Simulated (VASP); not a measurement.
Input of a VASP 6.6.1 run:

Contents of INCAR:

```
ALGO     = Normal         # electronic algorithm
EDIFF    = 1E-6           # SCF threshold, eV
ENCUT    = 500            # plane-wave cutoff, eV
GGA      = PE             # functional
GGA_COMPAT= F            
ISIF     = 2              # what is computed and relaxed
ISMEAR   = 0              # smearing method
LASPH    = T              # aspherical terms in the spheres
LCHARG   = F              # write CHGCAR
LREAL    = F              # projectors in reciprocal space
LWAVE    = F              # write WAVECAR
NBANDS   = 14             # bands
NELM     = 120            # most SCF steps
PREC     = Accurate       # precision mode
SIGMA    = 0.016          # smearing width, eV
```

KPOINTS

```
k-points
0
Gamma
  8 8 9
```

POSCAR

```
ZrB
1.0
    3.3062878900      0.0000000000      0.0000000000
    0.0000000000      3.3548418900      0.0000000000
    0.0000000000      0.0000000000      2.9433425900
Zr B
1 1
Direct
    0.0000000000      0.5000000000      0.1430201400
    0.5000000000      0.0000000000      0.7684669200
```

Potentials or basis: VASP PAW PBE potentials, release 64 (Zr_sv, B).

The run is started by

```sh
$ cat potpaw_PBE.64/Zr_sv/POTCAR potpaw_PBE.64/B/POTCAR > POTCAR
$ mpirun -np 1 vasp_std > vasp.out
```

Task: What does it give for the band gap on the k mesh?

Result: Zero (an odd number of electrons rules out a gap without spin polarisation).

Task: Estimate the largest force.

Result: 0.207 eV/Å.

Task: What does it give for the pressure?

Result: -16.2 GPa.

Forces on the atoms (eV/Å):
```
Zr   0.000  0.000  0.207
B    0.000  0.000 -0.207
```

Caveat: the cell stands under tension; an odd number of electrons without spin polarisation forces a metal; a magnetic or distorted state may lie lower.

The PBE single point behind this (2 atoms in its input) took 13 s (wall time) on one MPI rank of Intel Xeon 8481C. The host was shared, so the time is rough.
